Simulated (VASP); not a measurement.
# Nb (Im-3m) in VASP: further runs

The runs below take Nb through single point, with RPBE, revPBE, r2SCAN, PBE.

All numbers are computed with VASP 6.6.1; they aren't measurements. Logs are shortened: lines on timing, memory, paths and dates and some standing lists are left out, and cuts for length are marked.

**1. The cell of the first run**

Symmetry: Im-3m, No. 229, cubic system. The conventional cell has a = 3.328 Å, b = 3.328 Å, c = 3.328 Å, α = 90.00°, β = 90.00°, γ = 90.00°. Nb (site symmetry m-3m) has 14 Nb at 2.88 to 3.33 Å within 3.8 Å.

**2. Single point, RPBE**

INCAR

```
SYSTEM = Nb
PREC = Accurate ; ENCUT = 500
EDIFF = 1E-6 ; ISMEAR = -1
SIGMA = 0.05 ; LREAL = .False.
LASPH = .True. ; NELM = 120
ALGO = Normal ; ISIF = 2
LWAVE = .False. ; LCHARG = .False.
GGA = RP ; NBANDS = 12
GGA_COMPAT = .False.
```

KPOINTS

```
regular mesh
0
Gamma
  6 6 6
  0 0 0
```

POSCAR

```
Nb
1.0
   -1.6639500000      1.6639500000      1.6639500000
    1.6639500000     -1.6639500000      1.6639500000
    1.6639500000      1.6639500000     -1.6639500000
Nb
1
Direct
    0.0000000000      0.0000000000      0.0000000000
```

Potentials or basis: VASP PAW PBE potentials, release 64 (Nb_sv).

The run is started by

```console
cat potpaw_PBE.64/Nb_sv/POTCAR > POTCAR
mpirun -np 1 vasp_std > vasp.out
```

OUTCAR:

```text
SYSTEM = Nb
   PREC = Accurate
   ENCUT = 500
   EDIFF = 1E-6
   ISMEAR = -1
   LREAL = .False.
   LASPH = .True.
   NELM = 120
   ISIF = 2
   GGA = RP

 ion  position               nearest neighbor table
   1  0.000  0.000  0.000-

  LATTYP: Found a body centered cubic cell.
 ALAT       =     3.3279000000

  Lattice vectors:

 A1 = (  -1.6639500000,   1.6639500000,   1.6639500000)
 A2 = (   1.6639500000,  -1.6639500000,   1.6639500000)
 A3 = (   1.6639500000,   1.6639500000,  -1.6639500000)

Analysis of symmetry for initial positions (statically):
=====================================================================
 Subroutine PRICEL returns:
 Original cell was already a primitive cell.

 Routine SETGRP: Setting up the symmetry group for a
 body centered cubic supercell.

 Subroutine GETGRP returns: Found 48 space group operations
 (whereof 48 operations were pure point group operations)
 out of a pool of 48 trial point group operations.

The static configuration has the point symmetry O_h .

Analysis of symmetry for dynamics (positions and initial velocities):
=====================================================================
 Subroutine PRICEL returns:
 Original cell was already a primitive cell.

 Routine SETGRP: Setting up the symmetry group for a
 body centered cubic supercell.

 Subroutine GETGRP returns: Found 48 space group operations
 (whereof 48 operations were pure point group operations)
 out of a pool of 48 trial point group operations.

The dynamic configuration has the point symmetry O_h .

 Subroutine INISYM returns: Found 48 space group operations
 (whereof 48 operations are pure point group operations),
 and found     1 'primitive' translations

----------------------------------------------------------------------------------------

                                     Primitive cell

  volume of cell :      18.4281

  direct lattice vectors                    reciprocal lattice vectors
    -1.663950000  1.663950000  1.663950000     0.000000000  0.300489798  0.300489798
     1.663950000 -1.663950000  1.663950000     0.300489798  0.000000000  0.300489798
     1.663950000  1.663950000 -1.663950000     0.300489798  0.300489798  0.000000000

  length of vectors
     2.882045941  2.882045941  2.882045941     0.424956748  0.424956748  0.424956748

  position of ions in fractional coordinates (direct lattice)
     0.000000000  0.000000000  0.000000000

  ion indices of the primitive-cell ions
   primitive index   ion index
                 1           1

----------------------------------------------------------------------------------------

 KPOINTS: regular mesh

Automatic generation of k-mesh.
 Grid dimensions read from file:
 generate k-points for:    6    6    6

 Generating k-lattice:

  Cartesian coordinates                     Fractional coordinates (reciprocal lattice)
     0.000000000  0.050081633  0.050081633     0.166666667  0.000000000  0.000000000
     0.050081633  0.000000000  0.050081633     0.000000000  0.166666667  0.000000000
     0.050081633  0.050081633  0.000000000     0.000000000  0.000000000  0.166666667

  Length of vectors
     0.070826125  0.070826125  0.070826125

  Shift w.r.t. Gamma in fractional coordinates (k-lattice)
     0.000000000  0.000000000  0.000000000

 Subroutine IBZKPT returns following result:
 ===========================================

 Found     16 irreducible k-points:

 Following reciprocal coordinates:
            Coordinates               Weight
  0.000000  0.000000  0.000000      1.000000
  0.166667  0.000000  0.000000     12.000000
  0.333333  0.000000  0.000000     12.000000
  0.500000  0.000000  0.000000      6.000000
  0.166667  0.166667  0.000000     24.000000
  0.333333  0.166667  0.000000     48.000000
[... 8 lines left out ...]
  0.500000  0.500000  0.333333     12.000000
  0.500000  0.500000  0.500000      1.000000
   k-points           NKPTS =     16   k-points in BZ     NKDIM =     16   number of bands    NBANDS=     12
   number of dos      NEDOS =    301   number of ions     NIONS =      1
   total plane-waves  NPLWV =  13824
   dimension x,y,z NGX =    24 NGY =   24 NGZ =   24
   dimension x,y,z NGXF=    48 NGYF=   48 NGZF=   48
   ions per type =               1
   NGX,Y,Z   is equivalent  to a cutoff of  13.84, 13.84, 13.84 a.u.
   NGXF,Y,Z  is equivalent  to a cutoff of  27.69, 27.69, 27.69 a.u.
 SYSTEM =  Nb
   PREC   = accura    normal or accurate (medium, high low for compatibility)
   ISTART =      0    job   : 0-new  1-cont  2-samecut
   ICHARG =      2    charge: 1-file 2-atom 10-const
   ISPIN  =      1    spin polarized calculation?
   LNONCOLLINEAR =      F non collinear calculations
   LSORBIT =      F    spin-orbit coupling
   LASPH  =      T    aspherical Exc in radial PAW
   ENCUT  =  500.0 eV  36.75 Ry    6.06 a.u.   5.25  5.25  5.25*2*pi/ulx,y,z
   NELM   =    120;   NELMIN=  2; NELMDL= -5     # of ELM steps
   EDIFF  = 0.1E-05   stopping-criterion for ELM
   LREAL  =      F    real-space projection
   EDIFFG = 0.1E-04   stopping-criterion for IOM
   NSW    =      0    number of steps for IOM
   IBRION =     -1    ionic relax: 0-MD 1-quasi-New 2-CG
   NFREE  =      0    steps in history (QN), initial steepest desc. (CG)
   ISIF   =      2    stress and relaxation
   ISYM   =      2    0-nonsym 1-usesym 2-fastsym
   POTIM  = 0.5000    time-step for ionic-motion
   TEBEG  =    0.0;   TEEND  =   0.0 temperature during run
   PSTRESS=    0.0 pullay stress
   NELECT =      13.0000    total number of electrons
   NUPDOWN=      -1.0000    fix difference up-down
   EMIN   =  10.00;   EMAX   =-10.00  energy-range for DOS
   EFERMI =   0.00;   METHOD = LEGACY
   ISMEAR =    -1;   SIGMA  =   0.05  broadening in eV -4-tet -1-fermi 0-gaus
   EFERMI_NEDOS =   21; number of points for ismear=-14 and -15
   IALGO  =     38    algorithm
   IMIX   =      4    mixing-type and parameters
     AMIX     =   0.40;   BMIX     =  1.00
     AMIX_MAG =   1.60;   BMIX_MAG =  1.00
  volume/ion in A,a.u.               =      18.43       124.36
  Fermi-wavevector in a.u.,A,eV,Ry     =   1.457345  2.753983 28.896790  2.123854
  Thomas-Fermi vector in A             =   2.574157
   LORBIT       =      0    0 simple, 1 ext, 2 COOP (PROOUT), +10 PAW based schemes
   GGA     = RP    functional components
   LHFCALC =     F    Hartree Fock is set to
   AEXX    =    0.0000 exact exchange contribution
   IVDW    =     0    specifies the selected vdW correction
   LEPSILON=     F    determine dielectric tensor
   LRPA    =     F    only Hartree local field effects (RPA)
 non-spin polarized calculation
  energy-cutoff  :      500.00
  volume of cell :       18.43
 maximum number of plane-waves:       476
 NGX is ok and might be reduce to    24

 number of electron      12.9999999 magnetization

 Free energy of the ion-electron system (eV)
  ---------------------------------------------------
  ext. energy  EPLUGINS =         0.00000000
  ---------------------------------------------------
  free energy    TOTEN  =        -9.68439058 eV

  energy without entropy =       -9.67637808  energy(sigma->0) =       -9.68038433

 E-fermi :  11.0469     XC(G=0): -12.3007

 val. band max:       10.8807564499   @ k =   0.3333   0.1667   0.1667
 cond. band min:      11.1076758137   @ k =   0.1667   0.0000   0.0000
 fundamental gap:      0.2269193638
 Fermi energy:        11.0469100580

 k-point     1 :       0.0000    0.0000    0.0000
  band No.  band energies     occupation
      1     -43.3818      2.00000
      2     -18.7353      2.00000
      3     -18.7353      2.00000
      4     -18.7353      2.00000
      5       5.0577      2.00000
      6      11.3691      0.00318
      7      11.3691      0.00318
      8      11.3691      0.00318
      9      14.2057      0.00000
     10      14.2057      0.00000
     11      25.0844      0.00000
     12      25.0844      0.00000

 k-point     2 :       0.1667    0.0000    0.0000
  band No.  band energies     occupation
      1     -43.3266      2.00000
      2     -19.0698      2.00000
      3     -18.8382      2.00000
      4     -18.7380      2.00000
      5       6.0808      2.00000
      6      10.7750      1.99134
      7      11.1077      0.45752
      8      12.4083      0.00000
      9      13.6399      0.00000
     10      14.2404      0.00000
     11      25.6340      0.00000
     12      26.7873      0.00000

 k-point     3 :       0.3333    0.0000    0.0000
  band No.  band energies     occupation
      1     -43.2143      2.00000
      2     -19.7010      2.00000
      3     -19.0382      2.00000
      4     -18.7436      2.00000
      5       7.4450      2.00000
      6       9.8065      2.00000
      7      11.3324      0.00661
      8      14.0113      0.00000
      9      14.5599      0.00000
     10      15.1051      0.00000
     11      23.9544      0.00000
     12      25.0257      0.00000
[... 166 lines left out ...]
 k-point    15 :       0.5000    0.5000    0.3333
  band No.  band energies     occupation
      1     -43.0396      2.00000
      2     -19.7054      2.00000
      3     -19.4901      2.00000
      4     -19.3983      2.00000
      5       7.9717      2.00000
      6       8.2322      2.00000
      7      13.4827      0.00000
      8      13.8181      0.00000
      9      16.6212      0.00000
     10      19.5007      0.00000
     11      21.1973      0.00000
     12      22.7979      0.00000

 k-point    16 :       0.5000    0.5000    0.5000
  band No.  band energies     occupation
      1     -42.9998      2.00000
      2     -19.6032      2.00000
      3     -19.6032      2.00000
      4     -19.6032      2.00000
      5       7.3811      2.00000
      6       7.3811      2.00000
      7      16.4462      0.00000
      8      16.4462      0.00000
      9      16.4462      0.00000
     10      19.8475      0.00000
     11      19.8475      0.00000
     12      19.8475      0.00000

------------------------ aborting loop because EDIFF is reached ----------------------------------------

  FORCE on cell =-STRESS in cart. coord.  units (eV):
  Direction    XX          YY          ZZ          XY          YZ          ZX
  --------------------------------------------------------------------------------------
  -------------------------------------------------------------------------------------
  Total       -0.3205685     -0.3205685     -0.3205685      0.0000000      0.0000000     -0.0000000
  in kB      -27.8708762    -27.8708762    -27.8708762      0.0000000      0.0000000     -0.0000000
  external PRESSURE =     -27.8708762 kB  Pullay stress =       0.0000000 kB

 VOLUME and BASIS-vectors are now :
 -----------------------------------------------------------------------------
  energy-cutoff  :      500.00
  volume of cell :       18.43
      direct lattice vectors                 reciprocal lattice vectors
    -1.663950000  1.663950000  1.663950000     0.000000000  0.300489798  0.300489798
     1.663950000 -1.663950000  1.663950000     0.300489798  0.000000000  0.300489798
     1.663950000  1.663950000 -1.663950000     0.300489798  0.300489798  0.000000000

 POSITION                                       TOTAL-FORCE (eV/Angst)
 -----------------------------------------------------------------------------------
      0.00000      0.00000      0.00000        -0.000000      0.000000     -0.000000
 -----------------------------------------------------------------------------------
    total drift:                                0.000000      0.000000     -0.000000

  FREE ENERGIE OF THE ION-ELECTRON SYSTEM (eV)
  ---------------------------------------------------
  free  energy   TOTEN  =        -9.6843905841 eV

  energy  without entropy=       -9.6763780804  energy(sigma->0) =       -9.68038433
```

It took 7.2 s on 1 thread of Intel Xeon 8259CL, shared host; peak memory 0.14 GiB.

What came out:

```
Free energy            : -9.6844 eV
Pressure               : -2.8 GPa
Band gap on the k mesh : zero (an odd number of electrons rules out a gap without spin polarisation)
```

Levels at points of the mesh, in eV from the Fermi level:
| k point | band 4 | band 5 | band 6 | band 7 | band 8 | band 9 |
| --- | --- | --- | --- | --- | --- | --- |
| (0.00, 0.00, 0.00) | -29.78 | -5.99 | 0.32 | 0.32 | 0.32 | 3.16 |
| (0.50, 0.00, 0.00) | -29.79 | -3.70 | -1.65 | 2.07 | 3.18 | 3.85 |
| (0.50, 0.50, 0.50) | -30.65 | -3.67 | -3.67 | 5.40 | 5.40 | 5.40 |

Caveat: the k points lie up to 0.45 Å⁻¹ apart, too coarse for converged energies and pressures of a metal; the PAW data sets were made with another functional, which shifts forces and pressure a little.

(Continued in part 2 of 2.)

The gap in the log of VASP goes by the Fermi energy; the results here count the filled bands.